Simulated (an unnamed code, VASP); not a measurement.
In: VASP beside the unnamed code

The input INCAR:

```
SYSTEM = In
PREC = Accurate
ENCUT = 520
EDIFF = 1E-6
ISMEAR = 0
SIGMA = 0.1
LREAL = .FALSE.
LASPH = .TRUE.
NELM = 60
ALGO = Fast
ISIF = 2
LWAVE = .FALSE.
LCHARG = .FALSE.
NBANDS = 26
```

File KPOINTS:

```
Automatic mesh
0
G
  6 5 21
  0 0 0
```

File POSCAR:

```
In
1.0
    5.6027586672      0.0012831708     -0.0835399327
    0.0018146775      7.9206401547      0.2433654584
   -2.8260058920      0.0500870922      1.6989964058
In
3
Direct
    0.0000000000      0.0000000000      0.0000000000
    0.3333333333      0.6666666667      0.0000000000
    0.6666666667      0.3333333333      0.0000000000
```

Input for the unnamed code:

```yaml
crystal:
  lattice:
    - [5.6027586672, 0.0012831708, -0.0835399327]
    - [0.0018146775, 7.9206401547, 0.2433654584]
    - [-2.826005892, 0.0500870922, 1.6989964058]
  atoms:
    - { symbol: In, position: [0.0, 0.0, 0.0] }
    - { symbol: In, position: [0.3333333333, 0.6666666667, 0.0] }
    - { symbol: In, position: [0.6666666667, 0.3333333333, 0.0] }
basis:
  ecutwfc: 420
kpoints:
  mp_grid: { grid: [6, 5, 21] }
hamiltonian:
  xc: lda
scf:
  occupations: { method: gaussian, width: 0.1 }
output:
  forces: true
  stress: true
  eigenvalues: true
```

Change from the starting cell: band edges of the strained film's bulk.

Alike in both runs: task single point; functional LDA; k mesh 6 × 5 × 21; occupations gaussian, width 0.1 eV; no spin polarisation.

```csv
,VASP,unnamed code
version,VASP 6.6.1,unnamed code
potentials or method,"VASP PAW LDA potentials, release 64 (In_d)","scalar-relativistic, plane waves, PAW"
plane-wave cutoff (eV),520,420
valence electrons in the cell,39,39
```

|  | VASP | unnamed code | unnamed code less VASP |
| --- | --- | --- | --- |
| gap on the k mesh at the Fermi level (eV) | none | none | - |
| pressure (GPa) | 0.3 | 0.2 | -0.13 |
| traceless stress, the component that is largest in VASP (GPa) | -0.29 | -0.29 | 0.000 |

LDA's correlation is that of Perdew and Zunger in VASP and of Perdew and Wang (1992) in the unnamed code. A gap of «none» marks a metal or a gap that the smearing closes.

The k mesh is coarse, so the values compare programs but aren't converged.

Run times:

- unnamed code: 7.9 s of wall time on 8 threads of an AMD EPYC (Zen 3), started by `dft run input.yaml --threads 8 --pin off --max-ram 20480MiB --backend cpu --events-out ev --progress --plain --runs-dir out`.

Each run was timed once on a host shared with other jobs, which can slow it. A run may also have computed things that aren't shown. The unnamed code was a development build. These times show the scale of the cost.
